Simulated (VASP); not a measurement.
# AlGa3N2 (P4/mmm) in VASP: single point with PBE

Aim: the single point of AlGa3N2 with PBE.

Everything below comes from runs of VASP 6.6.1. Logs are shortened: lines on timing, memory, paths and dates and some standing lists are left out, and cuts for length are marked.

**1. The cell of the first run**

Symmetry: P4/mmm, No. 123, tetragonal system. The conventional cell has a = 4.498 Å, b = 4.498 Å, c = 4.960 Å, α = 90.00°, β = 90.00°, γ = 90.00°. Al (site symmetry 4/mmm) has 4 Ga at 2.25 Å and 2 N at 2.48 Å within 3.0 Å. Ga (site symmetry 4/mmm) has 6 N at 2.48 to 3.18 Å and 8 Ga at 3.35 Å within 3.4 Å. Within 3.0 Å of Ga (site symmetry mmm) lie 2 Al at 2.25 Å and 2 N at 2.25 Å. N (site symmetry 4/mmm) has 2 Al at 2.48 Å and 12 Ga at 3.18 to 3.35 Å within 3.4 Å. Within 3.0 Å of N (site symmetry 4/mmm) lie 6 Ga at 2.25 to 2.48 Å.

The cell was generated, and may not be a known phase.

**2. Single point, PBE**

INCAR reads:

```
  PREC = Accurate
  ENCUT = 600
  EDIFF = 1E-6
  ISMEAR = 0
  SIGMA = 0.1
  LREAL = False
  LASPH = True
  NELM = 120
  ALGO = Normal
  ISIF = 2
  LWAVE = False
  LCHARG = True
  GGA = PE
  LELF = True
  LVHAR = True
  NBANDS = 35
  GGA_COMPAT = False
```

KPOINTS reads:

```
regular mesh
0
Gamma
  4 4 4
```

POSCAR reads:

```
AlGa3N2
1.0
    4.4979842300      0.0000000000      0.0000000000
    0.0000000000      4.4979842300      0.0000000000
    0.0000000000      0.0000000000      4.9599222700
Al Ga N
1 3 2
Direct
    0.5000000000      0.5000000000      0.0000000000
    0.0000000000      0.0000000000      0.5000000000
    0.0000000000      0.5000000000      0.0000000000
    0.5000000000      0.0000000000      0.0000000000
    0.5000000000      0.5000000000      0.5000000000
    0.0000000000      0.0000000000      0.0000000000
```

Potentials or basis: VASP PAW PBE potentials, release 64 (Al, Ga_d, N).

On the command line:

```sh
$ cat potpaw_PBE.64/Al/POTCAR potpaw_PBE.64/Ga_d/POTCAR potpaw_PBE.64/N/POTCAR > POTCAR
$ mpirun -np 1 vasp_std > vasp.out
```

OUTCAR:

```text
PREC = Accurate
   ENCUT = 600
   EDIFF = 1E-6
   ISMEAR = 0
   LREAL = False
   LASPH = True
   NELM = 120
   ISIF = 2
   GGA = PE

 ion  position               nearest neighbor table
   1  0.500  0.500  0.000-   3 2.25   4 2.25   4 2.25   3 2.25   5 2.48   5 2.48
   2  0.000  0.000  0.500-
   3  0.000  0.500  0.000-   1 2.25   6 2.25   6 2.25   1 2.25
   4  0.500  0.000  0.000-   1 2.25   6 2.25   1 2.25   6 2.25
   5  0.500  0.500  0.500-   1 2.48   1 2.48
   6  0.000  0.000  0.000-   3 2.25   4 2.25   3 2.25   4 2.25

  LATTYP: Found a simple tetragonal cell.
 ALAT       =     4.4979842300
 C/A-ratio  =     1.1026989016

  Lattice vectors:

 A1 = (   4.4979842300,   0.0000000000,   0.0000000000)
 A2 = (   0.0000000000,   4.4979842300,   0.0000000000)
 A3 = (   0.0000000000,   0.0000000000,   4.9599222700)

Analysis of symmetry for initial positions (statically):
=====================================================================
 Subroutine PRICEL returns:
 Original cell was already a primitive cell.

 Routine SETGRP: Setting up the symmetry group for a
 simple tetragonal supercell.

 Subroutine GETGRP returns: Found 16 space group operations
 (whereof 16 operations were pure point group operations)
 out of a pool of 16 trial point group operations.

The static configuration has the point symmetry D_4h.

Analysis of symmetry for dynamics (positions and initial velocities):
=====================================================================
 Subroutine PRICEL returns:
 Original cell was already a primitive cell.

 Routine SETGRP: Setting up the symmetry group for a
 simple tetragonal supercell.

 Subroutine GETGRP returns: Found 16 space group operations
 (whereof 16 operations were pure point group operations)
 out of a pool of 16 trial point group operations.

The dynamic configuration has the point symmetry D_4h.

 Subroutine INISYM returns: Found 16 space group operations
 (whereof 16 operations are pure point group operations),
 and found     1 'primitive' translations

----------------------------------------------------------------------------------------

                                     Primitive cell

  volume of cell :     100.3485

  direct lattice vectors                    reciprocal lattice vectors
     4.497984230  0.000000000  0.000000000     0.222321811  0.000000000  0.000000000
     0.000000000  4.497984230  0.000000000     0.000000000  0.222321811  0.000000000
     0.000000000  0.000000000  4.959922270     0.000000000  0.000000000  0.201616063

  length of vectors
     4.497984230  4.497984230  4.959922270     0.222321811  0.222321811  0.201616063

  position of ions in fractional coordinates (direct lattice)
     0.500000000  0.500000000  0.000000000
     0.000000000  0.000000000  0.500000000
     0.000000000  0.500000000  0.000000000
     0.500000000  0.000000000  0.000000000
     0.500000000  0.500000000  0.500000000
     0.000000000  0.000000000  0.000000000

  ion indices of the primitive-cell ions
   primitive index   ion index
                 1           1
                 2           2
                 3           3
                 4           4
                 5           5
                 6           6

----------------------------------------------------------------------------------------

 KPOINTS: regular mesh

Automatic generation of k-mesh.
 Grid dimensions read from file:
 generate k-points for:    4    4    4

 Generating k-lattice:

  Cartesian coordinates                     Fractional coordinates (reciprocal lattice)
     0.055580453  0.000000000  0.000000000     0.250000000  0.000000000  0.000000000
     0.000000000  0.055580453  0.000000000     0.000000000  0.250000000  0.000000000
     0.000000000  0.000000000  0.050404016     0.000000000  0.000000000  0.250000000

  Length of vectors
     0.055580453  0.055580453  0.050404016

  Shift w.r.t. Gamma in fractional coordinates (k-lattice)
     0.000000000  0.000000000  0.000000000

 Subroutine IBZKPT returns following result:
 ===========================================

 Found     18 irreducible k-points:

 Following reciprocal coordinates:
            Coordinates               Weight
  0.000000  0.000000  0.000000      1.000000
  0.250000  0.000000  0.000000      4.000000
  0.500000  0.000000  0.000000      2.000000
  0.250000  0.250000  0.000000      4.000000
  0.500000  0.250000  0.000000      4.000000
  0.500000  0.500000  0.000000      1.000000
[... 10 lines left out ...]
  0.500000  0.250000  0.500000      4.000000
  0.500000  0.500000  0.500000      1.000000
   k-points           NKPTS =     18   k-points in BZ     NKDIM =     18   number of bands    NBANDS=     35
   number of dos      NEDOS =    301   number of ions     NIONS =      6
   total plane-waves  NPLWV =  51840
   dimension x,y,z NGX =    36 NGY =   36 NGZ =   40
   dimension x,y,z NGXF=    72 NGYF=   72 NGZF=   80
   ions per type =               1   3   2
   NGX,Y,Z   is equivalent  to a cutoff of  13.31, 13.31, 13.41 a.u.
   NGXF,Y,Z  is equivalent  to a cutoff of  26.61, 26.61, 26.81 a.u.
 SYSTEM =  unknown system
   PREC   = accura    normal or accurate (medium, high low for compatibility)
   ISTART =      0    job   : 0-new  1-cont  2-samecut
   ICHARG =      2    charge: 1-file 2-atom 10-const
   ISPIN  =      1    spin polarized calculation?
   LNONCOLLINEAR =      F non collinear calculations
   LSORBIT =      F    spin-orbit coupling
   LASPH  =      T    aspherical Exc in radial PAW
   ENCUT  =  600.0 eV  44.10 Ry    6.64 a.u.   8.98  8.98  9.91*2*pi/ulx,y,z
   NELM   =    120;   NELMIN=  2; NELMDL= -5     # of ELM steps
   EDIFF  = 0.1E-05   stopping-criterion for ELM
   LREAL  =      F    real-space projection
   EDIFFG = 0.1E-04   stopping-criterion for IOM
   NSW    =      0    number of steps for IOM
   IBRION =     -1    ionic relax: 0-MD 1-quasi-New 2-CG
   NFREE  =      0    steps in history (QN), initial steepest desc. (CG)
   ISIF   =      2    stress and relaxation
   ISYM   =      2    0-nonsym 1-usesym 2-fastsym
   POTIM  = 0.5000    time-step for ionic-motion
   TEBEG  =    0.0;   TEEND  =   0.0 temperature during run
   PSTRESS=    0.0 pullay stress
   NELECT =      52.0000    total number of electrons
   NUPDOWN=      -1.0000    fix difference up-down
   EMIN   =  10.00;   EMAX   =-10.00  energy-range for DOS
   EFERMI =   0.00;   METHOD = LEGACY
   ISMEAR =     0;   SIGMA  =   0.10  broadening in eV -4-tet -1-fermi 0-gaus
   EFERMI_NEDOS =   21; number of points for ismear=-14 and -15
   IALGO  =     38    algorithm
   IMIX   =      4    mixing-type and parameters
     AMIX     =   0.40;   BMIX     =  1.00
     AMIX_MAG =   1.60;   BMIX_MAG =  1.00
  volume/ion in A,a.u.               =      16.72       112.86
  Fermi-wavevector in a.u.,A,eV,Ry     =   1.314939  2.484875 23.525362  1.729065
  Thomas-Fermi vector in A             =   2.445157
   LORBIT       =      0    0 simple, 1 ext, 2 COOP (PROOUT), +10 PAW based schemes
   GGA     = PE    functional components
   LHFCALC =     F    Hartree Fock is set to
   AEXX    =    0.0000 exact exchange contribution
   IVDW    =     0    specifies the selected vdW correction
   LEPSILON=     F    determine dielectric tensor
   LRPA    =     F    only Hartree local field effects (RPA)
 non-spin polarized calculation
 Gauss-broadening in eV      SIGMA  =   0.10
  energy-cutoff  :      600.00
  volume of cell :      100.35
 maximum number of plane-waves:      3384
 NGX is ok and might be reduce to    36

 number of electron      51.9999995 magnetization

 Free energy of the ion-electron system (eV)
  ---------------------------------------------------
  ext. energy  EPLUGINS =         0.00000000
  ---------------------------------------------------
  free energy    TOTEN  =       -21.45057944 eV

  energy without entropy =      -21.43072085  energy(sigma->0) =      -21.44065014

 E-fermi :   4.0452     XC(G=0): -10.2111

 val. band max:        4.0087763526   @ k =   0.2500   0.0000   0.2500
 cond. band min:       4.0833853075   @ k =   0.2500   0.2500   0.5000
 fundamental gap:      0.0746089549
 Fermi energy:         4.0452483942

 k-point     1 :       0.0000    0.0000    0.0000
  band No.  band energies     occupation
      1     -11.4839      2.00000
      2     -10.9785      2.00000
      3     -10.7703      2.00000
      4     -10.7498      2.00000
      5     -10.7244      2.00000
      6     -10.7244      2.00000
[... 27 lines left out ...]
     34      10.7218      0.00000
     35      10.7480      0.00000

 k-point     2 :       0.2500    0.0000    0.0000
  band No.  band energies     occupation
      1     -11.3425      2.00000
      2     -10.9345      2.00000
      3     -10.7902      2.00000
      4     -10.7226      2.00000
      5     -10.7202      2.00000
      6     -10.7171      2.00000
[... 27 lines left out ...]
     34      11.1182      0.00000
     35      11.7513      0.00000

 k-point     3 :       0.5000    0.0000    0.0000
  band No.  band energies     occupation
      1     -11.1672      2.00000
      2     -10.8777      2.00000
      3     -10.8254      2.00000
      4     -10.7207      2.00000
      5     -10.7158      2.00000
      6     -10.6342      2.00000
[... 27 lines left out ...]
     34      11.9373      0.00000
     35      12.3358      0.00000

 k-point     4 :       0.2500    0.2500    0.0000
  band No.  band energies     occupation
      1     -11.1937      2.00000
      2     -10.9062      2.00000
      3     -10.8076      2.00000
      4     -10.7401      2.00000
      5     -10.6998      2.00000
      6     -10.6871      2.00000
[... 27 lines left out ...]
     34      10.8091      0.00000
     35      12.0338      0.00000

 k-point     5 :       0.5000    0.2500    0.0000
  band No.  band energies     occupation
      1     -10.9973      2.00000
      2     -10.8667      2.00000
      3     -10.8390      2.00000
      4     -10.7471      2.00000
      5     -10.6899      2.00000
      6     -10.6705      2.00000
[... 410 lines left out ...]
 k-point    16 :       0.2500    0.2500    0.5000
  band No.  band energies     occupation
      1     -11.0929      2.00000
      2     -10.9005      2.00000
      3     -10.8068      2.00000
      4     -10.7481      2.00000
      5     -10.6995      2.00000
      6     -10.6858      2.00000
[... 27 lines left out ...]
     34      10.4735      0.00000
     35      10.7658      0.00000

 k-point    17 :       0.5000    0.2500    0.5000
  band No.  band energies     occupation
      1     -10.8985      2.00000
      2     -10.8664      2.00000
      3     -10.8266      2.00000
      4     -10.7594      2.00000
      5     -10.6904      2.00000
      6     -10.6723      2.00000
[... 27 lines left out ...]
     34       9.9340      0.00000
     35      11.1606      0.00000

 k-point    18 :       0.5000    0.5000    0.5000
  band No.  band energies     occupation
      1     -10.8583      2.00000
      2     -10.8583      2.00000
      3     -10.7762      2.00000
      4     -10.6877      2.00000
      5     -10.6877      2.00000
      6     -10.6786      2.00000
[... 27 lines left out ...]
     34      11.0364      0.00000
     35      11.0364      0.00000

------------------------ aborting loop because EDIFF is reached ----------------------------------------

  FORCE on cell =-STRESS in cart. coord.  units (eV):
  Direction    XX          YY          ZZ          XY          YZ          ZX
  --------------------------------------------------------------------------------------
  -------------------------------------------------------------------------------------
  Total       10.6516391     10.6516391    -11.2216589      0.0000000      0.0000000      0.0000000
  in kB      170.0655310    170.0655310   -179.1665441      0.0000000      0.0000000      0.0000000
  external PRESSURE =      53.6548393 kB  Pullay stress =       0.0000000 kB

 VOLUME and BASIS-vectors are now :
 -----------------------------------------------------------------------------
  energy-cutoff  :      600.00
  volume of cell :      100.35
      direct lattice vectors                 reciprocal lattice vectors
     4.497984230  0.000000000  0.000000000     0.222321811  0.000000000  0.000000000
     0.000000000  4.497984230  0.000000000     0.000000000  0.222321811  0.000000000
     0.000000000  0.000000000  4.959922270     0.000000000  0.000000000  0.201616063

 POSITION                                       TOTAL-FORCE (eV/Angst)
 -----------------------------------------------------------------------------------
      2.24899      2.24899      0.00000         0.000000      0.000000      0.000000
      0.00000      0.00000      2.47996         0.000000      0.000000      0.000000
      0.00000      2.24899      0.00000         0.000000      0.000000      0.000000
      2.24899      0.00000      0.00000         0.000000      0.000000      0.000000
      2.24899      2.24899      2.47996         0.000000      0.000000      0.000000
      0.00000      0.00000      0.00000         0.000000      0.000000      0.000000
 -----------------------------------------------------------------------------------
    total drift:                                0.000000     -0.000000     -0.000000

  FREE ENERGIE OF THE ION-ELECTRON SYSTEM (eV)
  ---------------------------------------------------
  free  energy   TOTEN  =       -21.4505794396 eV

  energy  without entropy=      -21.4307208493  energy(sigma->0) =      -21.44065014
```

Run time: 70 s. Hardware: 1 thread of Intel Xeon (Emerald Rapids), shared host; peak memory 0.25 GiB.

What came out:

```
Free energy            : -21.4506 eV
Pressure               : 5.4 GPa
Band gap on the k mesh : zero (bands 26 and 27 overlap by 1.29 eV)
```

Caveat: the stress differs along the axes, from -18 to 17 GPa.

The gap in the log of VASP goes by the Fermi energy; the results here count the filled bands.